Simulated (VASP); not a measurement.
# Ti2W3 (R-3m) in VASP: a series of runs

The runs below take Ti2W3 through single point, with PBE.

All numbers are computed with VASP 6.6.1; they aren't measurements. Logs are shortened: lines on timing, memory, paths and dates and some standing lists are left out, and cuts for length are marked.

**1. The cell of the first run**

It takes space group R-3m (No. 166, trigonal). Conventional cell: a = 4.499 Å, b = 4.499 Å, c = 13.798 Å, α = 90.00°, β = 90.00°, γ = 120.00°. Within 3.6 Å of Ti (site symmetry 3m) lie 11 W at 2.73 to 3.18 Å and 3 Ti at 2.79 Å. Within 3.5 Å of W (site symmetry 3m) lie 7 W at 2.68 to 3.23 Å and 7 Ti at 2.73 to 3.18 Å. W (site symmetry -3m) has 6 W at 2.77 Å and 8 Ti at 2.80 to 3.16 Å within 3.7 Å.

**2. Single point, PBE**

The input, INCAR:

```
SYSTEM = Ti2W3
  PREC = Accurate
  ENCUT = 520
  EDIFF = 1E-7
  ISMEAR = 0
  SIGMA = 0.1
  LREAL = .False.
  LASPH = .True.
  NELM = 100
  ALGO = Fast
  ISIF = 2
  LWAVE = .False.
  LCHARG = .False.
  GGA = PE
  NBANDS = 41
```

The input, KPOINTS:

```
regular mesh
0
Gamma
  6 6 6
  0 0 0
```

The input, POSCAR:

```
Ti2W3
1.0
    2.2495058000      1.2987528000      4.5992328000
   -2.2495058000      1.2987528000      4.5992328000
    0.0000000000     -2.5975055000      4.5992328000
Ti W
2 3
Direct
    0.7968960000      0.7968960000      0.7968960000
    0.2031040000      0.2031040000      0.2031040000
    0.4029490000      0.4029490000      0.4029490000
    0.5970510000      0.5970510000      0.5970510000
    0.0000000000      0.0000000000      0.0000000000
```

Potentials or basis: VASP PAW PBE potentials, release 64 (Ti_sv, W_sv).

Launch:

```console
> cat potpaw_PBE.64/Ti_sv/POTCAR potpaw_PBE.64/W_sv/POTCAR > POTCAR
> mpirun -np 1 vasp_std > vasp.out
```

OUTCAR:

```text
SYSTEM = Ti2W3
   PREC = Accurate
   ENCUT = 520
   EDIFF = 1E-7
   ISMEAR = 0
   LREAL = .False.
   LASPH = .True.
   NELM = 100
   ISIF = 2
   GGA = PE

 ion  position               nearest neighbor table
   1  0.797  0.797  0.797-   3 2.73   3 2.73   3 2.73   4 2.76   2 2.79   2 2.79   2 2.79   5 2.80
                             5 3.16   5 3.16   5 3.16   4 3.18   4 3.18   4 3.18
   2  0.203  0.203  0.203-   4 2.73   4 2.73   4 2.73   3 2.76   1 2.79   1 2.79   1 2.79   5 2.80
                             5 3.16   5 3.16   5 3.16   3 3.18   3 3.18   3 3.18
   3  0.403  0.403  0.403-   4 2.68   1 2.73   1 2.73   1 2.73   2 2.76   5 2.77   5 2.77   5 2.77
                             2 3.18   2 3.18   2 3.18   4 3.23   4 3.23   4 3.23
   4  0.597  0.597  0.597-   3 2.68   2 2.73   2 2.73   2 2.73   1 2.76   5 2.77   5 2.77   5 2.77
                             1 3.18   1 3.18   1 3.18   3 3.23   3 3.23   3 3.23
   5  0.000  0.000  0.000-   4 2.77   3 2.77   4 2.77   4 2.77   3 2.77   3 2.77   2 2.80   1 2.80
                             2 3.16   1 3.16   2 3.16   1 3.16   2 3.16   1 3.16

  LATTYP: Found a trigonal (rhomboedric) cell.
 ALAT       =     5.2820429313
 COS(alpha) =     0.6372558839

  Lattice vectors:

 A1 = (   2.2495058000,   1.2987528000,   4.5992328000)
 A2 = (  -2.2495058000,   1.2987528000,   4.5992328000)
 A3 = (   0.0000000000,  -2.5975055000,   4.5992328000)

Analysis of symmetry for initial positions (statically):
=====================================================================
 Subroutine PRICEL returns:
 Original cell was already a primitive cell.

 Routine SETGRP: Setting up the symmetry group for a
 trigonal (rhombohedral) supercell.

 Subroutine GETGRP returns: Found 12 space group operations
 (whereof 12 operations were pure point group operations)
 out of a pool of 12 trial point group operations.

The static configuration has the point symmetry D_3d.

Analysis of symmetry for dynamics (positions and initial velocities):
=====================================================================
 Subroutine PRICEL returns:
 Original cell was already a primitive cell.

 Routine SETGRP: Setting up the symmetry group for a
 trigonal (rhombohedral) supercell.

 Subroutine GETGRP returns: Found 12 space group operations
 (whereof 12 operations were pure point group operations)
 out of a pool of 12 trial point group operations.

The dynamic configuration has the point symmetry D_3d.

 Subroutine INISYM returns: Found 12 space group operations
 (whereof 12 operations are pure point group operations),
 and found     1 'primitive' translations

----------------------------------------------------------------------------------------

                                     Primitive cell

  volume of cell :      80.6214

  direct lattice vectors                    reciprocal lattice vectors
     2.249505800  1.298752800  4.599232800     0.222271043  0.128328248  0.072475855
    -2.249505800  1.298752800  4.599232800    -0.222271043  0.128328248  0.072475855
     0.000000000 -2.597505500  4.599232800     0.000000000 -0.256656495  0.072475858

  length of vectors
     5.282042931  5.282042931  5.282042898     0.266693279  0.266693279  0.266693282

  position of ions in fractional coordinates (direct lattice)
     0.796896000  0.796896000  0.796896000
     0.203104000  0.203104000  0.203104000
     0.402949000  0.402949000  0.402949000
     0.597051000  0.597051000  0.597051000
     0.000000000  0.000000000  0.000000000

  ion indices of the primitive-cell ions
   primitive index   ion index
                 1           1
                 2           2
                 3           3
                 4           4
                 5           5

----------------------------------------------------------------------------------------

 KPOINTS: regular mesh

Automatic generation of k-mesh.
 Grid dimensions read from file:
 generate k-points for:    6    6    6

 Generating k-lattice:

  Cartesian coordinates                     Fractional coordinates (reciprocal lattice)
     0.037045174  0.021388041  0.012079309     0.166666667  0.000000000  0.000000000
    -0.037045174  0.021388041  0.012079309     0.000000000  0.166666667  0.000000000
     0.000000000 -0.042776083  0.012079310     0.000000000  0.000000000  0.166666667

  Length of vectors
     0.044448880  0.044448880  0.044448880

  Shift w.r.t. Gamma in fractional coordinates (k-lattice)
     0.000000000  0.000000000  0.000000000

 Subroutine IBZKPT returns following result:
 ===========================================

 Found     32 irreducible k-points:

 Following reciprocal coordinates:
            Coordinates               Weight
  0.000000  0.000000  0.000000      1.000000
  0.166667  0.000000  0.000000      6.000000
  0.333333  0.000000 -0.000000      6.000000
  0.500000  0.000000 -0.000000      3.000000
  0.166667  0.166667  0.000000      6.000000
  0.333333  0.166667 -0.000000     12.000000
[... 16 lines left out ...]
  0.500000  0.500000  0.166667      6.000000
 -0.333333  0.500000  0.166667     12.000000
 [... further k-points ...]
   k-points           NKPTS =     32   k-points in BZ     NKDIM =     32   number of bands    NBANDS=     41
   number of dos      NEDOS =    301   number of ions     NIONS =      5
   total plane-waves  NPLWV =  64000
   dimension x,y,z NGX =    40 NGY =   40 NGZ =   40
   dimension x,y,z NGXF=    80 NGYF=   80 NGZF=   80
   ions per type =               2   3
   NGX,Y,Z   is equivalent  to a cutoff of  12.59, 12.59, 12.59 a.u.
   NGXF,Y,Z  is equivalent  to a cutoff of  25.18, 25.18, 25.18 a.u.
 SYSTEM =  Ti2W3
   PREC   = accura    normal or accurate (medium, high low for compatibility)
   ISTART =      0    job   : 0-new  1-cont  2-samecut
   ICHARG =      2    charge: 1-file 2-atom 10-const
   ISPIN  =      1    spin polarized calculation?
   LNONCOLLINEAR =      F non collinear calculations
   LSORBIT =      F    spin-orbit coupling
   LASPH  =      T    aspherical Exc in radial PAW
   ENCUT  =  520.0 eV  38.22 Ry    6.18 a.u.   9.82  9.82  9.82*2*pi/ulx,y,z
   NELM   =    100;   NELMIN=  2; NELMDL= -5     # of ELM steps
   EDIFF  = 0.1E-06   stopping-criterion for ELM
   LREAL  =      F    real-space projection
   EDIFFG = 0.1E-05   stopping-criterion for IOM
   NSW    =      0    number of steps for IOM
   IBRION =     -1    ionic relax: 0-MD 1-quasi-New 2-CG
   NFREE  =      0    steps in history (QN), initial steepest desc. (CG)
   ISIF   =      2    stress and relaxation
   ISYM   =      2    0-nonsym 1-usesym 2-fastsym
   POTIM  = 0.5000    time-step for ionic-motion
   TEBEG  =    0.0;   TEEND  =   0.0 temperature during run
   PSTRESS=    0.0 pullay stress
   NELECT =      66.0000    total number of electrons
   NUPDOWN=      -1.0000    fix difference up-down
   EMIN   =  10.00;   EMAX   =-10.00  energy-range for DOS
   EFERMI =   0.00;   METHOD = LEGACY
   ISMEAR =     0;   SIGMA  =   0.10  broadening in eV -4-tet -1-fermi 0-gaus
   EFERMI_NEDOS =   21; number of points for ismear=-14 and -15
   IALGO  =     68    algorithm
   IMIX   =      4    mixing-type and parameters
     AMIX     =   0.40;   BMIX     =  1.00
     AMIX_MAG =   1.60;   BMIX_MAG =  1.00
  volume/ion in A,a.u.               =      16.12       108.81
  Fermi-wavevector in a.u.,A,eV,Ry     =   1.531461  2.894042 31.910752  2.345374
  Thomas-Fermi vector in A             =   2.638803
   LORBIT       =      0    0 simple, 1 ext, 2 COOP (PROOUT), +10 PAW based schemes
   GGA     = PE    functional components
   LHFCALC =     F    Hartree Fock is set to
   AEXX    =    0.0000 exact exchange contribution
   IVDW    =     0    specifies the selected vdW correction
   LEPSILON=     F    determine dielectric tensor
   LRPA    =     F    only Hartree local field effects (RPA)
 non-spin polarized calculation
 RMM-DIIS sequential band-by-band and
 Gauss-broadening in eV      SIGMA  =   0.10
  energy-cutoff  :      520.00
  volume of cell :       80.62
 maximum number of plane-waves:      2190
   NGX = 19   NGY = 19   NGZ = 19

 number of electron      66.0000003 magnetization

 Free energy of the ion-electron system (eV)
  ---------------------------------------------------
  ext. energy  EPLUGINS =         0.00000000
  ---------------------------------------------------
  free energy    TOTEN  =       -54.85557335 eV

  energy without entropy =      -54.82555902  energy(sigma->0) =      -54.84056618

 E-fermi :   9.7940     XC(G=0): -12.8794

 val. band max:        9.7797569098   @ k =   0.5000   0.3333   0.3333
 cond. band min:       9.7980600785   @ k =   0.3333   0.1667  -0.0000
 fundamental gap:      0.0183031686
 Fermi energy:         9.7940022778

 k-point     1 :       0.0000    0.0000    0.0000
  band No.  band energies     occupation
      1     -63.6397      2.00000
      2     -63.4533      2.00000
      3     -63.4222      2.00000
      4     -46.5466      2.00000
      5     -46.4477      2.00000
      6     -28.0889      2.00000
[... 33 lines left out ...]
     40      13.4191      0.00000
     41      13.6234      0.00000

 k-point     2 :       0.1667    0.0000    0.0000
  band No.  band energies     occupation
      1     -63.6361      2.00000
      2     -63.4566      2.00000
      3     -63.4226      2.00000
      4     -46.5410      2.00000
      5     -46.4536      2.00000
      6     -28.1136      2.00000
[... 33 lines left out ...]
     40      12.8856      0.00000
     41      13.2647      0.00000

 k-point     3 :       0.3333    0.0000   -0.0000
  band No.  band energies     occupation
      1     -63.6282      2.00000
      2     -63.4637      2.00000
      3     -63.4233      2.00000
      4     -46.5264      2.00000
      5     -46.4690      2.00000
      6     -28.1526      2.00000
[... 875 lines left out ...]
      2     -63.4618      2.00000
      3     -63.4259      2.00000
      4     -46.5268      2.00000
      5     -46.4688      2.00000
      6     -28.1645      2.00000
[... 33 lines left out ...]
     40      12.7966      0.00000
     41      12.9955      0.00000

 k-point    24 :      -0.3333    0.5000    0.1667
  band No.  band energies     occupation
      1     -63.6241      2.00000
      2     -63.4637      2.00000
      3     -63.4275      2.00000
      4     -46.5147      2.00000
      5     -46.4811      2.00000
      6     -28.1753      2.00000
[... 33 lines left out ...]
     40      12.7853      0.00000
     41      13.2095      0.00000

 [... further k-points ...]

------------------------ aborting loop because EDIFF is reached ----------------------------------------

  FORCE on cell =-STRESS in cart. coord.  units (eV):
  Direction    XX          YY          ZZ          XY          YZ          ZX
  --------------------------------------------------------------------------------------
  -------------------------------------------------------------------------------------
  Total        0.1416138      0.1416138     -0.0993150      0.0000000     -0.0000000      0.0000000
  in kB        2.8142719      2.8142719     -1.9736726      0.0000000     -0.0000000      0.0000000
  external PRESSURE =       1.2182904 kB  Pullay stress =       0.0000000 kB

 VOLUME and BASIS-vectors are now :
 -----------------------------------------------------------------------------
  energy-cutoff  :      520.00
  volume of cell :       80.62
      direct lattice vectors                 reciprocal lattice vectors
     2.249505800  1.298752800  4.599232800     0.222271043  0.128328248  0.072475855
    -2.249505800  1.298752800  4.599232800    -0.222271043  0.128328248  0.072475855
     0.000000000 -2.597505500  4.599232800     0.000000000 -0.256656495  0.072475858

 POSITION                                       TOTAL-FORCE (eV/Angst)
 -----------------------------------------------------------------------------------
      0.00000      0.00000     10.99533         0.000000      0.000000      0.033332
      0.00000      0.00000      2.80237         0.000000     -0.000000     -0.033332
      0.00000      0.00000      5.55977         0.000000      0.000000      0.008494
      0.00000      0.00000      8.23793         0.000000     -0.000000     -0.008494
      0.00000      0.00000      0.00000         0.000000      0.000000      0.000000
 -----------------------------------------------------------------------------------
    total drift:                               -0.000000      0.000000     -0.000000

  FREE ENERGIE OF THE ION-ELECTRON SYSTEM (eV)
  ---------------------------------------------------
  free  energy   TOTEN  =       -54.8555733458 eV

  energy  without entropy=      -54.8255590168  energy(sigma->0) =      -54.84056618
```

Run time: 18 min. Hardware: 1 thread of Intel Xeon 8259CL, shared host; peak memory 0.29 GiB.

What came out:

```yaml
Free_energy: -54.8556 eV
Pressure: 0.1 GPa
Largest_force: 0.033 eV/Å
Band_gap_on_the_k_mesh: zero (bands 33 and 34 overlap by 0.67 eV)
```

Forces in eV/Å, atoms in the order of the input:
```
Ti   0.000  0.000  0.033
Ti   0.000  0.000 -0.033
W    0.000  0.000  0.008
W    0.000  0.000 -0.008
W    0.000  0.000  0.000
```

Levels at points of the mesh, in eV from the Fermi level:
```
           k point  band 31  band 32  band 33  band 34  band 35  band 36
(0.00, 0.00, 0.00)    -1.64    -1.08     0.09     0.46     0.46     0.50
(0.50, 0.00, 0.00)    -0.90    -0.42    -0.36     0.07     1.17     1.37
(0.50, 0.50, 0.00)    -0.95    -0.74     0.06     0.71     1.39     1.60
(0.50, 0.50, 0.50)    -0.96    -0.96    -0.12    -0.12     2.75     2.80
```

Caveat: spin-orbit coupling is left out, which moves the levels of the heavy elements.

**3. Single point, PBE, collinear spin**

The input, INCAR:

```
SYSTEM = Ti2W3
ALGO = Fast ; EDIFF = 1E-7
ENCUT = 520 ; GGA = PE
ISIF = 2 ; ISMEAR = 0
ISPIN = 2 ; LASPH = .TRUE.
LCHARG = .FALSE. ; LMAXMIX = 4
LORBIT = 11 ; LREAL = .FALSE.
LWAVE = .FALSE. ; MAGMOM = 1 1 0 0 0
NBANDS = 45 ; NELM = 150
PREC = Accurate ; SIGMA = 0.1
```

The input, KPOINTS:

```
k-points
0
G
  6 6 6
  0 0 0
```

POSCAR is that of step 2.

Potentials or basis: VASP PAW PBE potentials, release 64 (Ti_sv, W_sv).

Launch:

```console
> cat potpaw_PBE.64/Ti_sv/POTCAR potpaw_PBE.64/W_sv/POTCAR > POTCAR
> mpirun -np 1 vasp_std > vasp.out
```

It took 39 min on 1 thread of Intel Xeon 8259CL, shared host; peak memory 0.4 GiB.

It converged, with:

- Free energy: -54.8556 eV
- Pressure: 0.1 GPa
- Largest force: 0.033 eV/Å
- Band gap on the k mesh: zero (filled and empty bands overlap)
- Net moment: 0.00 μB per cell
- Valence electrons inside the program's atomic spheres: Ti 10.35; W 12.08, 12.02 (each value once)

Forces in eV/Å, atoms in the order of the input:
```
Ti   0.000  0.000  0.033
Ti   0.000  0.000 -0.033
W    0.000  0.000  0.009
W    0.000  0.000 -0.009
W    0.000  0.000  0.000
```

Stress tensor (GPa, compression positive):
```
 0.28  0.00  0.00
 0.00  0.28  0.00
 0.00  0.00 -0.19
```

Levels at points of the mesh, in eV from the Fermi level:
Spin up:
| k point | band 29 | band 30 | band 31 | band 32 | band 33 | band 34 | band 35 | band 36 | band 37 | band 38 |
| --- | --- | --- | --- | --- | --- | --- | --- | --- | --- | --- |
| (0.00, 0.00, 0.00) | -1.91 | -1.91 | -1.64 | -1.08 | 0.09 | 0.46 | 0.46 | 0.50 | 2.90 | 2.90 |
| (0.50, 0.00, 0.00) | -1.34 | -1.12 | -0.90 | -0.42 | -0.36 | 0.07 | 1.17 | 1.37 | 1.54 | 2.53 |
| (0.50, 0.50, 0.00) | -1.76 | -1.58 | -0.95 | -0.74 | 0.06 | 0.71 | 1.39 | 1.60 | 1.81 | 2.81 |
| (0.50, 0.50, 0.50) | -1.60 | -1.60 | -0.96 | -0.96 | -0.12 | -0.12 | 2.75 | 2.80 | 2.80 | 2.86 |
Spin down:
```csv
k point,band 31,band 32,band 33,band 34,band 35,band 36
"(0.00, 0.00, 0.00)",-1.64,-1.08,0.09,0.46,0.46,0.50
"(0.50, 0.00, 0.00)",-0.90,-0.42,-0.36,0.07,1.17,1.37
"(0.50, 0.50, 0.00)",-0.95,-0.74,0.06,0.71,1.39,1.60
"(0.50, 0.50, 0.50)",-0.96,-0.96,-0.12,-0.12,2.75,2.80
```

Caveat: spin-orbit coupling is left out, which moves the levels of the heavy elements.

**4. Single point, PBE**

The input, INCAR:

```
SYSTEM = Ti2W3
PREC = Accurate
ENCUT = 520
EDIFF = 1E-6
ISMEAR = 0
SIGMA = 0.1
LREAL = .FALSE.
LASPH = .TRUE.
NELM = 80
ALGO = Fast
ISIF = 2
LWAVE = .FALSE.
LCHARG = .TRUE.
GGA = PE
LELF = .TRUE.
LVHAR = .TRUE.
NBANDS = 41
```

The input, KPOINTS:

```
Automatic mesh
0
G
  12 12 12
  0 0 0
```

Edit POSCAR of step 3 so:

```diff
@@ -2,5 +2,5 @@
 1.0
-    2.2495058000      1.2987528000      4.5992328000
-   -2.2495058000      1.2987528000      4.5992328000
-    0.0000000000     -2.5975055000      4.5992328000
+    2.2495057892      1.2987527896      4.5992327953
+   -2.2495057892      1.2987527896      4.5992327953
+    0.0000000000     -2.5975055292      4.5992328094
 Ti W
```

Launch:

```console
> cat potpaw_PBE.64/Ti_sv/POTCAR potpaw_PBE.64/W_sv/POTCAR > POTCAR
> mpirun -np 1 vasp_std > vasp.out
```

Wall time 58 min (1 thread of Intel Xeon 8259CL, shared host); peak memory 0.62 GiB.

It converged, with:

| Item | Value |
| --- | --- |
| Free energy | -54.8374 eV |
| Pressure | 0.2 GPa |
| Largest force | 0.012 eV/Å |
| Band gap on the k mesh | zero (bands 33 and 34 overlap by 0.69 eV) |

Forces on the atoms (eV/Å):
```
Ti   0.000  0.000  0.012
Ti   0.000  0.000 -0.012
W    0.000  0.000 -0.003
W    0.000  0.000  0.003
W    0.000  0.000  0.000
```

Levels at points of the mesh, in eV from the Fermi level:
| k point | band 31 | band 32 | band 33 | band 34 | band 35 | band 36 |
| --- | --- | --- | --- | --- | --- | --- |
| (0.00, 0.00, 0.00) | -1.64 | -1.08 | 0.08 | 0.46 | 0.46 | 0.49 |
| (0.50, 0.00, 0.00) | -0.90 | -0.43 | -0.36 | 0.06 | 1.16 | 1.36 |
| (0.50, 0.50, 0.00) | -0.95 | -0.75 | 0.06 | 0.70 | 1.39 | 1.59 |
| (0.50, 0.50, 0.50) | -0.97 | -0.97 | -0.12 | -0.12 | 2.74 | 2.79 |

Caveat: spin-orbit coupling is left out, which moves the levels of the heavy elements.

**5. Overview**

```csv
spin,k mesh,further INCAR settings,gap on the mesh (eV),pressure (GPa),largest force (eV/Å)
off,6 × 6 × 6,ALGO = Fast; EDIFF = 1e-07; NBANDS = 41,none,0.1,0.03
collinear,6 × 6 × 6,ALGO = Fast; EDIFF = 1e-07; NBANDS = 45,none,0.1,0.03
off,12 × 12 × 12,ALGO = Fast; EDIFF = 1e-06; NBANDS = 41,none,0.2,0.01
```

Alike in all rows: task single point; level PBE; potentials or basis VASP PAW PBE potentials, release 64 (Ti_sv, W_sv); cell as given; cutoff (eV) 520; smearing gaussian 0.1 eV.

Caveats: spin-orbit coupling is left out, which moves the levels of the heavy elements.

Absolute energies hang on the potentials; compare differences alone.
